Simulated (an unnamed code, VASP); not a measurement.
# MoS2: VASP beside the unnamed code

The input INCAR:

```
SYSTEM = MoS2
PREC     = Accurate       ! precision mode
ENCUT    = 520            ! plane-wave cutoff, eV
EDIFF    = 1E-7           ! SCF threshold, eV
ISMEAR   = -1             ! smearing method
SIGMA    = 0.05           ! smearing width, eV
LREAL    = .False.        ! projectors in reciprocal space
LASPH    = .True.         ! aspherical terms in the spheres
NELM     = 100            ! most SCF steps
ALGO     = Normal         ! electronic algorithm
ISIF     = 2              ! what is computed and relaxed
LWAVE    = .False.        ! write WAVECAR
LCHARG   = .False.        ! write CHGCAR
GGA      = PS             ! functional
NBANDS   = 20             ! bands
```

The input KPOINTS:

```
Automatic mesh
0
Gamma
  13 13 13
  0 0 0
```

POSCAR

```
MoS2
1.0
    1.6125180425      0.9309877259      6.2434257839
   -1.6125180425      0.9309877259      6.2434257839
    0.0000000000     -1.8619754517      6.2434257839
Mo S
1 2
Direct
    0.0000000000      0.0000000000      0.0000000000
    0.7484000000      0.7484000000      0.7484000000
    0.5849000000      0.5849000000      0.5849000000
```

Input for the unnamed code:

```yaml
crystal:
  lattice:
    - [1.6125180425, 0.9309877259, 6.2434257839]
    - [-1.6125180425, 0.9309877259, 6.2434257839]
    - [0.0, -1.8619754517, 6.2434257839]
  atoms:
    - { symbol: Mo, position: [0.0, 0.0, 0.0] }
    - { symbol: S, position: [0.7484, 0.7484, 0.7484] }
    - { symbol: S, position: [0.5849, 0.5849, 0.5849] }
kpoints:
  mp_grid: { grid: [13, 13, 13] }
  band_path:
    path:
      - [0.0, 0.0, 0.0]
      - [0.5, 0.5, 0.5]
      - [0.8185098338, 0.1814901662, 0.5]
      - [0.5, -0.1814901662, 0.1814901662]
      - [0.5, 0.0, 0.0]
      - [0.0, 0.0, 0.0]
      - [0.3407450831, -0.3407450831, 0.0]
      - [0.6592549169, 0.0, 0.3407450831]
      - [0.5, 0.0, 0.5]
    npoints: 5
scf:
  occupations: { method: fermi_dirac, width: 0.05 }
hamiltonian:
  xc: pbesol
  pseudopotentials: { kind: all_electron, lapw: { basis_error: 0.0005 } }
output:
  forces: true
  stress: true
  eigenvalues: true
```

Change from the starting cell: volume scaled by 1.06.

Alike in both runs: task single point; functional PBEsol; k mesh 13 × 13 × 13; occupations fermi-dirac, width 0.05 eV; no spin polarisation.

|  | VASP | unnamed code |
| --- | --- | --- |
| version | VASP 6.6.1 | unnamed code |
| potentials or method | VASP PAW PBE potentials, release 64 (Mo_sv, S), cutoff 520 eV | all-electron LAPW, scalar-relativistic |

```csv
,VASP,unnamed code,unnamed code less VASP
pressure (GPa),-4.5,-4.4,+0.02
"traceless stress, the component that is largest in VASP (GPa)",4.24,4.25,+0.005
```

VASP's potentials were made for PBE, not for PBEsol. The unnamed code ran all-electron here, and VASP with PAW potentials.

How long it took:

- unnamed code: 142 s of wall time on 1 thread of an Intel Xeon Platinum 8488C (Sapphire Rapids), started by `dft run input.yaml --threads 1 --pin off --max-ram 6144MiB --backend cpu --events-out ev --progress --plain --runs-dir out`.

Each run was timed once on a shared host, so it is rough. A time includes anything else that the run computed. The unnamed code was a development build.
